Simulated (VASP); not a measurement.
# LiH (I4/mmm) in VASP: a series of runs

The runs below take LiH through single point, with PBEsol.

All numbers are computed with VASP 6.6.1; they aren't measurements. Logs are shortened: lines on timing, memory, paths and dates and some standing lists are left out, and cuts for length are marked.

### 1 The cell of the first run

It takes space group I4/mmm (No. 139, tetragonal). The conventional cell has a = 2.787 Å, b = 2.787 Å, c = 4.005 Å, α = 90.00°, β = 90.00°, γ = 90.00°. Within 2.6 Å of Li (site symmetry 4/mmm) lie 6 H at 1.97 to 2.00 Å. Within 2.6 Å of H (site symmetry 4/mmm) lie 6 Li at 1.97 to 2.00 Å.

### 2 Single point, PBEsol (in-plane strain -0.01)

INCAR

```
PREC = Accurate
ENCUT = 750
EDIFF = 1E-6
ISMEAR = 0
SIGMA = 0.01
LREAL = False
LASPH = True
NELM = 120
ALGO = Normal
ISIF = 2
LWAVE = False
LCHARG = True
GGA = PS
LELF = True
LVHAR = True
NBANDS = 9
GGA_COMPAT = False
```

KPOINTS

```
Automatic mesh
0
Gamma
  10 10 10
```

POSCAR

```
LiH
1.0
    1.9704687658      1.9704687658      0.0000000000
   -1.9704687658      1.9704687658      0.0000000000
    0.0000000000      1.9704687658      2.0023147257
Li H
1 1
Direct
    0.0000000000      0.0000000000      0.0000000000
    0.5000000000      0.5000000000      0.0000000000
```

Potentials or basis: VASP PAW PBE potentials, release 64 (Li_sv, H).

Command:

```bash
$ cat potpaw_PBE.64/Li_sv/POTCAR potpaw_PBE.64/H/POTCAR > POTCAR
$ mpirun -np 1 vasp_std > vasp.out
```

OUTCAR:

```text
PREC = Accurate
   ENCUT = 750
   EDIFF = 1E-6
   ISMEAR = 0
   LREAL = False
   LASPH = True
   NELM = 120
   ISIF = 2
   GGA = PS

 ion  position               nearest neighbor table
   1  0.000  0.000  0.000-
   2  0.500  0.500  0.000-

  LATTYP: Found a body centered tetragonal cell.
 ALAT       =     2.7866636528
 C/A-ratio  =     1.4370695392

  Lattice vectors:

 A1 = (   1.9704687658,   0.0000000000,  -2.0023147257)
 A2 = (  -1.9704687658,   0.0000000000,  -2.0023147257)
 A3 = (   0.0000000000,   1.9704687658,   2.0023147257)

Analysis of symmetry for initial positions (statically):
=====================================================================
 Subroutine PRICEL returns:
 Original cell was already a primitive cell.

 Routine SETGRP: Setting up the symmetry group for a
 body centered tetragonal supercell.

 Subroutine GETGRP returns: Found 16 space group operations
 (whereof 16 operations were pure point group operations)
 out of a pool of 16 trial point group operations.

The static configuration has the point symmetry D_4h.

Analysis of symmetry for dynamics (positions and initial velocities):
=====================================================================
 Subroutine PRICEL returns:
 Original cell was already a primitive cell.

 Routine SETGRP: Setting up the symmetry group for a
 body centered tetragonal supercell.

 Subroutine GETGRP returns: Found 16 space group operations
 (whereof 16 operations were pure point group operations)
 out of a pool of 16 trial point group operations.

The dynamic configuration has the point symmetry D_4h.

 Subroutine INISYM returns: Found 16 space group operations
 (whereof 16 operations are pure point group operations),
 and found     1 'primitive' translations

----------------------------------------------------------------------------------------

                                     Primitive cell

  volume of cell :      15.5490

  direct lattice vectors                    reciprocal lattice vectors
     1.970468766  1.970468766  0.000000000     0.253746727  0.253746727 -0.249710994
    -1.970468766  1.970468766  0.000000000    -0.253746727  0.253746727 -0.249710994
     0.000000000  1.970468766  2.002314726     0.000000000  0.000000000  0.499421988

  length of vectors
     2.786663653  2.786663653  2.809272400     0.437184610  0.437184610  0.499421988

  position of ions in fractional coordinates (direct lattice)
     0.000000000  0.000000000  0.000000000
     0.500000000  0.500000000  0.000000000

  ion indices of the primitive-cell ions
   primitive index   ion index
                 1           1
                 2           2

----------------------------------------------------------------------------------------

 KPOINTS: Automatic mesh

Automatic generation of k-mesh.
 Grid dimensions read from file:
 generate k-points for:   10   10   10

 Generating k-lattice:

  Cartesian coordinates                     Fractional coordinates (reciprocal lattice)
     0.025374673  0.025374673 -0.024971099     0.100000000  0.000000000  0.000000000
    -0.025374673  0.025374673 -0.024971099     0.000000000  0.100000000  0.000000000
     0.000000000  0.000000000  0.049942199     0.000000000  0.000000000  0.100000000

  Length of vectors
     0.043718461  0.043718461  0.049942199

  Shift w.r.t. Gamma in fractional coordinates (k-lattice)
     0.000000000  0.000000000  0.000000000

 Subroutine IBZKPT returns following result:
 ===========================================

 Found    102 irreducible k-points:

 Following reciprocal coordinates:
            Coordinates               Weight
  0.000000  0.000000  0.000000      1.000000
  0.100000  0.000000  0.000000      8.000000
  0.200000  0.000000  0.000000      8.000000
  0.300000  0.000000  0.000000      8.000000
  0.400000  0.000000  0.000000      8.000000
  0.500000  0.000000  0.000000      4.000000
[... 16 lines left out ...]
  0.300000  0.300000  0.000000      8.000000
  0.400000  0.300000  0.000000     16.000000
 [... further k-points ...]
   k-points           NKPTS =    102   k-points in BZ     NKDIM =    102   number of bands    NBANDS=      9
   number of dos      NEDOS =    301   number of ions     NIONS =      2
   total plane-waves  NPLWV =  21952
   dimension x,y,z NGX =    28 NGY =   28 NGZ =   28
   dimension x,y,z NGXF=    56 NGYF=   56 NGZF=   56
   ions per type =               1   1
   NGX,Y,Z   is equivalent  to a cutoff of  16.70, 16.70, 16.57 a.u.
   NGXF,Y,Z  is equivalent  to a cutoff of  33.41, 33.41, 33.14 a.u.
 SYSTEM =  unknown system
   PREC   = accura    normal or accurate (medium, high low for compatibility)
   ISTART =      0    job   : 0-new  1-cont  2-samecut
   ICHARG =      2    charge: 1-file 2-atom 10-const
   ISPIN  =      1    spin polarized calculation?
   LNONCOLLINEAR =      F non collinear calculations
   LSORBIT =      F    spin-orbit coupling
   LASPH  =      T    aspherical Exc in radial PAW
   ENCUT  =  750.0 eV  55.12 Ry    7.42 a.u.   6.22  6.22  6.27*2*pi/ulx,y,z
   NELM   =    120;   NELMIN=  2; NELMDL= -5     # of ELM steps
   EDIFF  = 0.1E-05   stopping-criterion for ELM
   LREAL  =      F    real-space projection
   EDIFFG = 0.1E-04   stopping-criterion for IOM
   NSW    =      0    number of steps for IOM
   IBRION =     -1    ionic relax: 0-MD 1-quasi-New 2-CG
   NFREE  =      0    steps in history (QN), initial steepest desc. (CG)
   ISIF   =      2    stress and relaxation
   ISYM   =      2    0-nonsym 1-usesym 2-fastsym
   POTIM  = 0.5000    time-step for ionic-motion
   TEBEG  =    0.0;   TEEND  =   0.0 temperature during run
   PSTRESS=    0.0 pullay stress
   NELECT =       4.0000    total number of electrons
   NUPDOWN=      -1.0000    fix difference up-down
   EMIN   =  10.00;   EMAX   =-10.00  energy-range for DOS
   EFERMI =   0.00;   METHOD = LEGACY
   ISMEAR =     0;   SIGMA  =   0.01  broadening in eV -4-tet -1-fermi 0-gaus
   EFERMI_NEDOS =   21; number of points for ismear=-14 and -15
   IALGO  =     38    algorithm
   IMIX   =      4    mixing-type and parameters
     AMIX     =   0.40;   BMIX     =  1.00
     AMIX_MAG =   1.60;   BMIX_MAG =  1.00
  volume/ion in A,a.u.               =       7.77        52.46
  Fermi-wavevector in a.u.,A,eV,Ry     =   1.041184  1.967553 14.749601  1.084065
  Thomas-Fermi vector in A             =   2.175794
   LORBIT       =      0    0 simple, 1 ext, 2 COOP (PROOUT), +10 PAW based schemes
   GGA     = PS    functional components
   LHFCALC =     F    Hartree Fock is set to
   AEXX    =    0.0000 exact exchange contribution
   IVDW    =     0    specifies the selected vdW correction
   LEPSILON=     F    determine dielectric tensor
   LRPA    =     F    only Hartree local field effects (RPA)
 non-spin polarized calculation
 Gauss-broadening in eV      SIGMA  =   0.01
  energy-cutoff  :      750.00
  volume of cell :       15.55
 maximum number of plane-waves:       740
 NGX is ok and might be reduce to    28

 number of electron       4.0000002 magnetization

 Free energy of the ion-electron system (eV)
  ---------------------------------------------------
  ext. energy  EPLUGINS =         0.00000000
  ---------------------------------------------------
  free energy    TOTEN  =        -6.12025297 eV

  energy without entropy =       -6.12025297  energy(sigma->0) =       -6.12025297

 E-fermi :   0.5359     XC(G=0):  -8.7254

 val. band max:        0.3632821502   @ k =   0.5000   0.5000   0.0000
 cond. band min:       2.8934119033   @ k =   0.0000   0.0000   0.5000
 fundamental gap:      2.5301297531
 Fermi energy:         0.5358584311

 k-point     1 :       0.0000    0.0000    0.0000
  band No.  band energies     occupation
      1     -43.3428      2.00000
      2      -5.3633      2.00000
      3      16.8608      0.00000
      4      18.3588      0.00000
      5      18.3588      0.00000
      6      18.4967      0.00000
      7      23.0288      0.00000
      8      23.1207      0.00000
      9      23.1207      0.00000

 k-point     2 :       0.1000    0.0000    0.0000
  band No.  band energies     occupation
      1     -43.3374      2.00000
      2      -5.1836      2.00000
      3      15.1990      0.00000
      4      17.4696      0.00000
      5      17.9800      0.00000
      6      18.0069      0.00000
      7      22.5131      0.00000
      8      23.9473      0.00000
      9      23.9750      0.00000

 k-point     3 :       0.2000    0.0000    0.0000
  band No.  band energies     occupation
      1     -43.3232      2.00000
      2      -4.6571      2.00000
      3      11.7574      0.00000
      4      16.2023      0.00000
      5      17.3026      0.00000
      6      17.3752      0.00000
      7      23.3142      0.00000
      8      23.6428      0.00000
      9      24.0760      0.00000

 k-point     4 :       0.3000    0.0000    0.0000
  band No.  band energies     occupation
      1     -43.3057      2.00000
      2      -3.8427      2.00000
      3       8.5010      0.00000
      4      15.1239      0.00000
      5      16.8604      0.00000
      6      17.0270      0.00000
      7      21.4580      0.00000
      8      21.9539      0.00000
      9      25.0304      0.00000
[... 205 lines left out ...]
 k-point    22 :      -0.2000    0.2000    0.0000
  band No.  band energies     occupation
      1     -43.3165      2.00000
      2      -4.3685      2.00000
      3      12.7954      0.00000
      4      14.2473      0.00000
      5      14.3872      0.00000
      6      17.6124      0.00000
      7      18.7732      0.00000
      8      26.0071      0.00000
      9      28.8282      0.00000

 k-point    23 :       0.3000    0.3000    0.0000
  band No.  band energies     occupation
      1     -43.2768      2.00000
      2      -1.4967      2.00000
      3       6.1010      0.00000
      4       7.7681      0.00000
      5      13.9500      0.00000
      6      16.3745      0.00000
      7      25.7287      0.00000
      8      26.6422      0.00000
      9      28.0440      0.00000

 k-point    24 :       0.4000    0.3000    0.0000
  band No.  band energies     occupation
      1     -43.2721      2.00000
      2      -0.7685      2.00000
      3       4.9024      0.00000
      4       7.8883      0.00000
      5      12.7732      0.00000
      6      16.6012      0.00000
      7      23.4010      0.00000
      8      27.4571      0.00000
      9      30.5621      0.00000

 [... further k-points ...]

------------------------ aborting loop because EDIFF is reached ----------------------------------------

  FORCE on cell =-STRESS in cart. coord.  units (eV):
  Direction    XX          YY          ZZ          XY          YZ          ZX
  --------------------------------------------------------------------------------------
  -------------------------------------------------------------------------------------
  Total        0.0861017      0.0861017     -0.0435723      0.0000000     -0.0000000     -0.0000000
  in kB        8.8719855      8.8719855     -4.4897190      0.0000000     -0.0000000     -0.0000000
  external PRESSURE =       4.4180840 kB  Pullay stress =       0.0000000 kB

 VOLUME and BASIS-vectors are now :
 -----------------------------------------------------------------------------
  energy-cutoff  :      750.00
  volume of cell :       15.55
      direct lattice vectors                 reciprocal lattice vectors
     1.970468766  1.970468766  0.000000000     0.253746727  0.253746727 -0.249710994
    -1.970468766  1.970468766  0.000000000    -0.253746727  0.253746727 -0.249710994
     0.000000000  1.970468766  2.002314726     0.000000000  0.000000000  0.499421988

 POSITION                                       TOTAL-FORCE (eV/Angst)
 -----------------------------------------------------------------------------------
      0.00000      0.00000      0.00000        -0.000000     -0.000000      0.000000
      0.00000      1.97047      0.00000         0.000000      0.000000      0.000000
 -----------------------------------------------------------------------------------
    total drift:                               -0.000000      0.000000     -0.000000

  FREE ENERGIE OF THE ION-ELECTRON SYSTEM (eV)
  ---------------------------------------------------
  free  energy   TOTEN  =        -6.1202529750 eV

  energy  without entropy=       -6.1202529750  energy(sigma->0) =       -6.12025297
```

Run time: 12 s. Hardware: 1 thread of Intel Xeon Platinum 8488C (Sapphire Rapids), shared host; peak memory 0.16 GiB.

Results:

- Free energy: -6.1203 eV
- Pressure: 0.4 GPa
- Band gap on the k mesh: 2.53 eV (least direct gap 2.66 eV)

Caveat: the cell differs from its parent crystal (in-plane strain -0.01); the PAW data sets were made with another functional, which shifts forces and pressure a little. A k mesh can miss the band edges.

(Continued in part 2 of 2.)
